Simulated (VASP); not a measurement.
# LiTaO3 (R3c) in VASP: a series of runs

Runs on LiTaO3. Level: PBEsol. Tasks: single point.

All numbers are computed with VASP 6.6.1; they aren't measurements. Logs are shortened: lines on timing, memory, paths and dates and some standing lists are left out, and cuts for length are marked.

**1. The cell of the first run**

The structure is trigonal, space group R3c (No. 161). The conventional cell has a = 5.139 Å, b = 5.139 Å, c = 13.765 Å, α = 90.00°, β = 90.00°, γ = 120.00°. Li (site symmetry 3) has 6 O at 2.04 to 2.28 Å within 2.7 Å. Ta (site symmetry 3) has 6 O at 1.92 to 2.06 Å within 2.5 Å. Within 2.5 Å of O (site symmetry 1) lie 2 Ta at 1.92 to 2.06 Å and 2 Li at 2.04 to 2.28 Å.

**2. Single point, PBEsol**

File INCAR:

```
SYSTEM = LiTaO3
PREC     = Accurate       ! precision mode
ENCUT    = 750            ! plane-wave cutoff, eV
EDIFF    = 1E-6           ! SCF threshold, eV
ISMEAR   = 0              ! smearing method
SIGMA    = 0.02           ! smearing width, eV
LREAL    = .FALSE.        ! projectors in reciprocal space
LASPH    = .TRUE.         ! aspherical terms in the spheres
NELM     = 120            ! most SCF steps
ALGO     = Normal         ! electronic algorithm
ISIF     = 2              ! what is computed and relaxed
LWAVE    = .FALSE.        ! write WAVECAR
LCHARG   = .FALSE.        ! write CHGCAR
GGA      = PS             ! functional
NBANDS   = 43             ! bands
GGA_COMPAT= .FALSE.
```

File KPOINTS:

```
Automatic mesh
0
G
  6 6 6
  0 0 0
```

File POSCAR:

```
LiTaO3
1.0
    2.5694762799      1.4834878202      4.5882932436
   -2.5694762799      1.4834878202      4.5882932436
    0.0000000000     -2.9669756454      4.5882932420
Li Ta O
2 2 6
Direct
    0.7172193712      0.7172193712      0.7172193712
    0.2172193712      0.2172193712      0.2172193712
    1.0003855747      1.0003855747      1.0003855747
    0.5003855747      0.5003855747      0.5003855747
    0.2742487078      0.6348915329      0.8821548135
    0.6348915329      0.8821548135      0.2742487078
    0.8821548135      0.2742487078      0.6348915329
    0.3821548135      0.1348915329      0.7742487078
    0.7742487078      0.3821548135      0.1348915329
    0.1348915329      0.7742487078      0.3821548135
```

Potentials or basis: VASP PAW PBE potentials, release 64 (Li_sv, Ta_pv, O).

Run with:

```bash
$ cat potpaw_PBE.64/Li_sv/POTCAR potpaw_PBE.64/Ta_pv/POTCAR potpaw_PBE.64/O/POTCAR > POTCAR
$ mpirun -np 1 vasp_std > vasp.out
```

OUTCAR:

```text
SYSTEM = LiTaO3
   PREC = Accurate
   ENCUT = 750
   EDIFF = 1E-6
   ISMEAR = 0
   LREAL = .FALSE.
   LASPH = .TRUE.
   NELM = 120
   ISIF = 2
   GGA = PS

 ion  position               nearest neighbor table
   1  0.717  0.717  0.717-  10 2.04   9 2.04   8 2.04   5 2.28   6 2.28   7 2.28   4 2.98   3 3.05
                             3 3.05   3 3.05
   2  0.217  0.217  0.217-   5 2.04   7 2.04   6 2.04  10 2.28   8 2.28   9 2.28   3 2.98   4 3.05
                             4 3.05   4 3.05
   3  0.000  0.000  0.000-   6 1.92   7 1.92   5 1.92   8 2.06  10 2.06   9 2.06   2 2.98   1 3.05
                             1 3.05   1 3.05
   4  0.500  0.500  0.500-   8 1.92   9 1.92  10 1.92   6 2.06   5 2.06   7 2.06   1 2.98   2 3.05
                             2 3.05   2 3.05
   5  0.274  0.635  0.882-   3 1.92   2 2.04   4 2.06   1 2.28
   6  0.635  0.882  0.274-   3 1.92   2 2.04   4 2.06   1 2.28
   7  0.882  0.274  0.635-   3 1.92   2 2.04   4 2.06   1 2.28
   8  0.382  0.135  0.774-   4 1.92   1 2.04   3 2.06   2 2.28
   9  0.774  0.382  0.135-   4 1.92   1 2.04   3 2.06   2 2.28
  10  0.135  0.774  0.382-   4 1.92   1 2.04   3 2.06   2 2.28

  LATTYP: Found a trigonal (rhomboedric) cell.
 ALAT       =     5.4640076276
 COS(alpha) =     0.5577206858

  Lattice vectors:

 A1 = (   2.5694762799,   1.4834878202,   4.5882932436)
 A2 = (  -2.5694762799,   1.4834878202,   4.5882932436)
 A3 = (   0.0000000000,  -2.9669756454,   4.5882932420)

Analysis of symmetry for initial positions (statically):
=====================================================================
 Subroutine PRICEL returns:
 Original cell was already a primitive cell.

 Routine SETGRP: Setting up the symmetry group for a
 trigonal (rhombohedral) supercell.

 Subroutine GETGRP returns: Found  6 space group operations
 (whereof  3 operations were pure point group operations)
 out of a pool of 12 trial point group operations.

The static configuration has the point symmetry C_3 .
 The point group associated with its full space group is C_3v.

Analysis of symmetry for dynamics (positions and initial velocities):
=====================================================================
 Subroutine PRICEL returns:
 Original cell was already a primitive cell.

 Routine SETGRP: Setting up the symmetry group for a
 trigonal (rhombohedral) supercell.

 Subroutine GETGRP returns: Found  6 space group operations
 (whereof  3 operations were pure point group operations)
 out of a pool of 12 trial point group operations.

The dynamic configuration has the point symmetry C_3 .
 The point group associated with its full space group is C_3v.

 Subroutine INISYM returns: Found  6 space group operations
 (whereof  3 operations are pure point group operations),
 and found     1 'primitive' translations

----------------------------------------------------------------------------------------

                                     Primitive cell

  volume of cell :     104.9376

  direct lattice vectors                    reciprocal lattice vectors
     2.569476280  1.483487820  4.588293244     0.194592184  0.112347850  0.072648655
    -2.569476280  1.483487820  4.588293244    -0.194592184  0.112347850  0.072648655
     0.000000000 -2.966975645  4.588293242     0.000000000 -0.224695699  0.072648655

  length of vectors
     5.464007628  5.464007628  5.464007628     0.236148225  0.236148225  0.236148225

  position of ions in fractional coordinates (direct lattice)
     0.717219371  0.717219371  0.717219371
     0.217219371  0.217219371  0.217219371
     0.000385575  0.000385575  0.000385575
     0.500385575  0.500385575  0.500385575
     0.274248708  0.634891533  0.882154814
     0.634891533  0.882154814  0.274248708
     0.882154814  0.274248708  0.634891533
     0.382154814  0.134891533  0.774248708
     0.774248708  0.382154814  0.134891533
     0.134891533  0.774248708  0.382154814

  ion indices of the primitive-cell ions
   primitive index   ion index
                 1           1
                 2           2
                 3           3
                 4           4
                 5           5
                 6           6
                 7           7
                 8           8
                 9           9
                10          10

----------------------------------------------------------------------------------------

 KPOINTS: Automatic mesh

Automatic generation of k-mesh.
 Grid dimensions read from file:
 generate k-points for:    6    6    6

 Generating k-lattice:

  Cartesian coordinates                     Fractional coordinates (reciprocal lattice)
     0.032432031  0.018724642  0.012108109     0.166666667 -0.000000000  0.000000000
    -0.032432031  0.018724642  0.012108109    -0.000000000  0.166666667  0.000000000
     0.000000000 -0.037449283  0.012108109     0.000000000  0.000000000  0.166666667

  Length of vectors
     0.039358038  0.039358038  0.039358038

  Shift w.r.t. Gamma in fractional coordinates (k-lattice)
     0.000000000  0.000000000  0.000000000

 Subroutine IBZKPT returns following result:
 ===========================================

 Found     32 irreducible k-points:

 Following reciprocal coordinates:
            Coordinates               Weight
  0.000000  0.000000  0.000000      1.000000
  0.166667 -0.000000  0.000000      6.000000
  0.333333  0.000000  0.000000      6.000000
  0.500000 -0.000000  0.000000      3.000000
  0.166667  0.166667  0.000000      6.000000
  0.333333  0.166667  0.000000     12.000000
[... 16 lines left out ...]
  0.500000  0.500000  0.166667      6.000000
 -0.333333  0.500000  0.166667     12.000000
 [... further k-points ...]
   k-points           NKPTS =     32   k-points in BZ     NKDIM =     32   number of bands    NBANDS=     43
   number of dos      NEDOS =    301   number of ions     NIONS =     10
   total plane-waves  NPLWV = 125000
   dimension x,y,z NGX =    50 NGY =   50 NGZ =   50
   dimension x,y,z NGXF=   100 NGYF=  100 NGZF=  100
   ions per type =               2   2   6
   NGX,Y,Z   is equivalent  to a cutoff of  15.21, 15.21, 15.21 a.u.
   NGXF,Y,Z  is equivalent  to a cutoff of  30.43, 30.43, 30.43 a.u.
 SYSTEM =  LiTaO3
   PREC   = accura    normal or accurate (medium, high low for compatibility)
   ISTART =      0    job   : 0-new  1-cont  2-samecut
   ICHARG =      2    charge: 1-file 2-atom 10-const
   ISPIN  =      1    spin polarized calculation?
   LNONCOLLINEAR =      F non collinear calculations
   LSORBIT =      F    spin-orbit coupling
   LASPH  =      T    aspherical Exc in radial PAW
   ENCUT  =  750.0 eV  55.12 Ry    7.42 a.u.  12.20 12.20 12.20*2*pi/ulx,y,z
   NELM   =    120;   NELMIN=  2; NELMDL= -5     # of ELM steps
   EDIFF  = 0.1E-05   stopping-criterion for ELM
   LREAL  =      F    real-space projection
   EDIFFG = 0.1E-04   stopping-criterion for IOM
   NSW    =      0    number of steps for IOM
   IBRION =     -1    ionic relax: 0-MD 1-quasi-New 2-CG
   NFREE  =      0    steps in history (QN), initial steepest desc. (CG)
   ISIF   =      2    stress and relaxation
   ISYM   =      2    0-nonsym 1-usesym 2-fastsym
   POTIM  = 0.5000    time-step for ionic-motion
   TEBEG  =    0.0;   TEEND  =   0.0 temperature during run
   PSTRESS=    0.0 pullay stress
   NELECT =      64.0000    total number of electrons
   NUPDOWN=      -1.0000    fix difference up-down
   EMIN   =  10.00;   EMAX   =-10.00  energy-range for DOS
   EFERMI =   0.00;   METHOD = LEGACY
   ISMEAR =     0;   SIGMA  =   0.02  broadening in eV -4-tet -1-fermi 0-gaus
   EFERMI_NEDOS =   21; number of points for ismear=-14 and -15
   IALGO  =     38    algorithm
   IMIX   =      4    mixing-type and parameters
     AMIX     =   0.40;   BMIX     =  1.00
     AMIX_MAG =   1.60;   BMIX_MAG =  1.00
  volume/ion in A,a.u.               =      10.49        70.82
  Fermi-wavevector in a.u.,A,eV,Ry     =   1.388325  2.623554 26.224500  1.927446
  Thomas-Fermi vector in A             =   2.512462
   LORBIT       =      0    0 simple, 1 ext, 2 COOP (PROOUT), +10 PAW based schemes
   GGA     = PS    functional components
   LHFCALC =     F    Hartree Fock is set to
   AEXX    =    0.0000 exact exchange contribution
   IVDW    =     0    specifies the selected vdW correction
   LEPSILON=     F    determine dielectric tensor
   LRPA    =     F    only Hartree local field effects (RPA)
 non-spin polarized calculation
 Gauss-broadening in eV      SIGMA  =   0.02
  energy-cutoff  :      750.00
  volume of cell :      104.94
 maximum number of plane-waves:      4923
 NGX is ok and might be reduce to    50
   NGX = 25   NGY = 25   NGZ = 25

 number of electron      63.9999998 magnetization

 Free energy of the ion-electron system (eV)
  ---------------------------------------------------
  ext. energy  EPLUGINS =         0.00000000
  ---------------------------------------------------
  free energy    TOTEN  =       -87.81909635 eV

  energy without entropy =      -87.81909635  energy(sigma->0) =      -87.81909635

 E-fermi :   1.8645     XC(G=0): -11.1436

 val. band max:        1.6788619060   @ k =   0.1667   0.1667   0.1667
 cond. band min:       5.4249033354   @ k =   0.0000   0.0000   0.0000
 fundamental gap:      3.7460414293
 Fermi energy:         1.8645492026

 k-point     1 :       0.0000    0.0000    0.0000
  band No.  band energies     occupation
      1     -40.2100      2.00000
      2     -40.2068      2.00000
      3     -31.9286      2.00000
      4     -31.9286      2.00000
      5     -31.8996      2.00000
      6     -31.8109      2.00000
[... 35 lines left out ...]
     42      11.9700      0.00000
     43      13.2576      0.00000
[... 1017 lines left out ...]
      3     -31.9342      2.00000
      4     -31.9318      2.00000
      5     -31.8920      2.00000
      6     -31.8288      2.00000
[... 35 lines left out ...]
     42      11.8118      0.00000
     43      12.3982      0.00000

 [... further k-points ...]

------------------------ aborting loop because EDIFF is reached ----------------------------------------

  FORCE on cell =-STRESS in cart. coord.  units (eV):
  Direction    XX          YY          ZZ          XY          YZ          ZX
  --------------------------------------------------------------------------------------
  -------------------------------------------------------------------------------------
  Total        0.5706958      0.5706958      0.5131541      0.0000000      0.0000000      0.0000000
  in kB        8.7133315      8.7133315      7.8347909      0.0000000      0.0000000      0.0000000
  external PRESSURE =       8.4204846 kB  Pullay stress =       0.0000000 kB

 VOLUME and BASIS-vectors are now :
 -----------------------------------------------------------------------------
  energy-cutoff  :      750.00
  volume of cell :      104.94
      direct lattice vectors                 reciprocal lattice vectors
     2.569476280  1.483487820  4.588293244     0.194592184  0.112347850  0.072648655
    -2.569476280  1.483487820  4.588293244    -0.194592184  0.112347850  0.072648655
     0.000000000 -2.966975645  4.588293242     0.000000000 -0.224695699  0.072648655

 POSITION                                       TOTAL-FORCE (eV/Angst)
 -----------------------------------------------------------------------------------
      0.00000     -0.00000      9.87244        -0.000000     -0.000000      0.000306
      0.00000     -0.00000      2.99000        -0.000000     -0.000000      0.000306
      0.00000     -0.00000      0.00531        -0.000000     -0.000000      0.074449
      0.00000     -0.00000      6.88775        -0.000000     -0.000000      0.074449
     -0.92666     -1.26863      8.21899         0.069848     -0.018089     -0.024918
     -0.63534      1.43683      8.21899        -0.050589     -0.051446     -0.024918
      1.56200     -0.16820      8.21899        -0.019259      0.069535     -0.024918
      0.63534     -1.53015      5.92484         0.050589     -0.051446     -0.024918
      1.00748      1.31529      5.92484         0.019259      0.069535     -0.024918
     -1.64281      0.21485      5.92484        -0.069848     -0.018089     -0.024918
 -----------------------------------------------------------------------------------
    total drift:                                0.000000      0.000000      0.001125

  FREE ENERGIE OF THE ION-ELECTRON SYSTEM (eV)
  ---------------------------------------------------
  free  energy   TOTEN  =       -87.8190963550 eV

  energy  without entropy=      -87.8190963550  energy(sigma->0) =      -87.81909635
```

Run time: 9.6 min. Hardware: 1 thread of Oxide Virtual Turin-like, shared host; peak memory 0.43 GiB.

What came out:

| Property | Result |
| --- | --- |
| Free energy | -87.8191 eV |
| Pressure | 0.8 GPa |
| Largest force | 0.076 eV/Å |
| Band gap on the k mesh | 3.75 eV (least direct gap 3.77 eV) |

Forces on the atoms (eV/Å):
```
Li   0.000  0.000  0.000
Li   0.000  0.000  0.000
Ta   0.000  0.000  0.074
Ta   0.000  0.000  0.074
O    0.070 -0.018 -0.025
O   -0.051 -0.051 -0.025
O   -0.019  0.070 -0.025
O    0.051 -0.051 -0.025
O    0.019  0.070 -0.025
O   -0.070 -0.018 -0.025
```

Stress tensor (GPa, compression positive):
```
0.87 0.00 0.00
0.00 0.87 0.00
0.00 0.00 0.78
```

Caveat: the PAW data sets were made with another functional, which shifts forces and pressure a little; spin-orbit coupling is left out, which moves the levels of the heavy elements.

**3. Single point, PBEsol (atoms moved along the polar distortion)**

File INCAR:

```
SYSTEM = LiTaO3
PREC = Accurate ; ENCUT = 750
EDIFF = 1E-6 ; ISMEAR = 0
SIGMA = 0.01 ; LREAL = .FALSE.
LASPH = .TRUE. ; NELM = 120
ALGO = Normal ; ISIF = 2
LWAVE = .FALSE. ; LCHARG = .TRUE.
GGA = PS ; LELF = .TRUE.
LVHAR = .TRUE. ; NBANDS = 43
GGA_COMPAT = .FALSE.
```

KPOINTS is that of step 2.

POSCAR is that of step 2.

Potentials or basis: VASP PAW PBE potentials, release 64 (Li_sv, Ta_pv, O).

Run with:

```bash
$ cat potpaw_PBE.64/Li_sv/POTCAR potpaw_PBE.64/Ta_pv/POTCAR potpaw_PBE.64/O/POTCAR > POTCAR
$ mpirun -np 1 vasp_std > vasp.out
```

It took 11 min on 1 thread of Oxide Virtual Turin-like, shared host; peak memory 0.43 GiB.

The run converged. Its results:

```yaml
Free_energy: -87.8191 eV
Pressure: 0.8 GPa
Largest_force: 0.076 eV/Å
Band_gap_on_the_k_mesh: 3.75 eV (least direct gap 3.77 eV)
```

Forces in eV/Å, atoms in the order of the input:
```
Li   0.000  0.000  0.000
Li   0.000  0.000  0.000
Ta   0.000  0.000  0.074
Ta   0.000  0.000  0.074
O    0.070 -0.018 -0.025
O   -0.051 -0.051 -0.025
O   -0.019  0.070 -0.025
O    0.051 -0.051 -0.025
O    0.019  0.070 -0.025
O   -0.070 -0.018 -0.025
```

Stress tensor (GPa, compression positive):
```
0.87 0.00 0.00
0.00 0.87 0.00
0.00 0.00 0.78
```

Levels at points of the mesh, in eV from the valence-band top:
```
           k point  band 29  band 30  band 31  band 32  band 33  band 34  band 35  band 36
(0.00, 0.00, 0.00)    -0.48    -0.34    -0.02    -0.02     3.75     3.75     4.08     5.85
(0.50, 0.00, 0.00)    -0.34    -0.34    -0.25    -0.25     4.61     4.61     5.27     5.27
(0.50, 0.50, 0.00)    -0.89    -0.55    -0.42    -0.27     3.80     4.48     5.08     5.20
(0.50, 0.50, 0.50)    -0.30    -0.30    -0.30    -0.30     5.18     5.18     5.48     5.48
```

Caveat: the cell differs from its parent crystal (atoms moved along the polar distortion); the PAW data sets were made with another functional, which shifts forces and pressure a little; spin-orbit coupling is left out, which moves the levels of the heavy elements. A k mesh can miss the band edges.

**4. Single point, PBEsol (atoms moved along the polar distortion)**

File INCAR:

```
PREC     = Accurate       # precision mode
ENCUT    = 750            # plane-wave cutoff, eV
EDIFF    = 1E-6           # SCF threshold, eV
ISMEAR   = 0              # smearing method
SIGMA    = 0.01           # smearing width, eV
LREAL    = F              # projectors in reciprocal space
LASPH    = T              # aspherical terms in the spheres
NELM     = 120            # most SCF steps
ALGO     = Normal         # electronic algorithm
ISIF     = 2              # what is computed and relaxed
LWAVE    = F              # write WAVECAR
LCHARG   = F              # write CHGCAR
GGA      = PS             # functional
NBANDS   = 43             # bands
GGA_COMPAT= F
```

File KPOINTS:

```
Automatic mesh
0
Gamma
  6 6 6
```

File POSCAR:

```
LiTaO3
1.0
    2.5694762799      1.4834878202      4.5882932436
   -2.5694762799      1.4834878202      4.5882932436
    0.0000000000     -2.9669756454      4.5882932420
Li Ta O
2 2 6
Direct
    0.7224034655      0.7224034655      0.7224034655
    0.2224034655      0.2224034655      0.2224034655
    1.0005947385      1.0005947385      1.0005947385
    0.5005947385      0.5005947385      0.5005947385
    0.2708784016      0.6340925529      0.8809308415
    0.6340925529      0.8809308415      0.2708784016
    0.8809308415      0.2708784016      0.6340925529
    0.3809308415      0.1340925529      0.7708784016
    0.7708784016      0.3809308415      0.1340925529
    0.1340925529      0.7708784016      0.3809308415
```

Run with:

```bash
$ cat potpaw_PBE.64/Li_sv/POTCAR potpaw_PBE.64/Ta_pv/POTCAR potpaw_PBE.64/O/POTCAR > POTCAR
$ mpirun -np 1 vasp_std > vasp.out
```

Run time: 9.6 min. Hardware: 1 thread of Oxide Virtual Turin-like, shared host; peak memory 0.43 GiB.

The run converged. Its results:

- Free energy: -87.8094 eV
- Pressure: 1.0 GPa
- Largest force: 0.094 eV/Å
- Band gap on the k mesh: 3.64 eV (least direct gap 3.67 eV)

Forces in eV/Å, atoms in the order of the input:
```
Li   0.000  0.000 -0.094
Li   0.000  0.000 -0.094
Ta   0.000  0.000  0.008
Ta   0.000  0.000  0.008
O    0.059 -0.025  0.029
O   -0.051 -0.038  0.029
O   -0.008  0.064  0.029
O    0.051 -0.038  0.029
O    0.008  0.064  0.029
O   -0.059 -0.025  0.029
```

Stress tensor (GPa, compression positive):
```
1.25 0.00 0.00
0.00 1.25 0.00
0.00 0.00 0.52
```

Levels at points of the mesh, in eV from the valence-band top:
```tsv
k point	band 30	band 31	band 32	band 33	band 34	band 35
(0.00, 0.00, 0.00)	-0.25	-0.03	-0.03	3.64	3.64	3.94
(0.50, 0.00, 0.00)	-0.35	-0.24	-0.24	4.66	4.66	5.24
(0.50, 0.50, 0.00)	-0.50	-0.41	-0.28	3.68	4.43	5.01
(0.50, 0.50, 0.50)	-0.28	-0.28	-0.28	5.16	5.16	5.45
```

Caveat: the cell differs from its parent crystal (atoms moved along the polar distortion); the PAW data sets were made with another functional, which shifts forces and pressure a little; spin-orbit coupling is left out, which moves the levels of the heavy elements.

[end of part 1 of 2]
